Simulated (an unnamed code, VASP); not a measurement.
Si5P in VASP and in the unnamed code

```
Si P
1.0
     5.37877    0.00000    0.00000
    -2.68938    4.65815    0.00000
     0.00000    0.00000    3.89495
Si P
5 1
Direct
  0.33333 0.66667 0.00000
  0.66667 0.33333 0.00000
  0.50000 0.00000 0.50000
  0.50000 0.50000 0.50000
  0.00000 0.50000 0.50000
  0.00000 0.00000 0.00000
```

Change from the starting cell: species swapped into the SmFe5 type (P6/mmm, No. 191).

Alike in both runs: functional PBE; k mesh 6 × 6 × 4; occupations gaussian, width 0.1 eV; no spin polarisation.

The unnamed code relaxed the structure, and its values are those at the end. VASP's run is a single point on that final structure, the one shown.

```csv
,VASP,unnamed code
version,VASP 6.6.1,unnamed code
potentials or method,"VASP PAW PBE potentials, release 64 (Si, P)","scalar-relativistic, plane waves, PAW"
plane-wave cutoff (eV),520,420
valence electrons in the cell,25,25
```

```csv
,VASP,unnamed code,unnamed code less VASP
gap on the k mesh at the Fermi level (eV),none,none,-
pressure (GPa),0.0,0.1,+0.06
```

A gap of «none» marks a metal or a gap that the smearing closes. The functional is the same, so the differences come from potentials, cutoffs and numerics.

The k mesh is coarse, so the values compare programs but aren't converged.

Run times:

- unnamed code: 23 s of wall time on 1 thread of an Intel Xeon at 2.7 GHz, started by `dft run input.yaml --threads 1 --pin off --max-ram 2560MiB --backend cpu --events-out ev --progress --plain --runs-dir out`.

Each time is that of a single run on a shared host, so it is rough. The unnamed code's time covers its whole relaxation, of 6 steps. The unnamed code was a development build. These times show the scale of the cost.
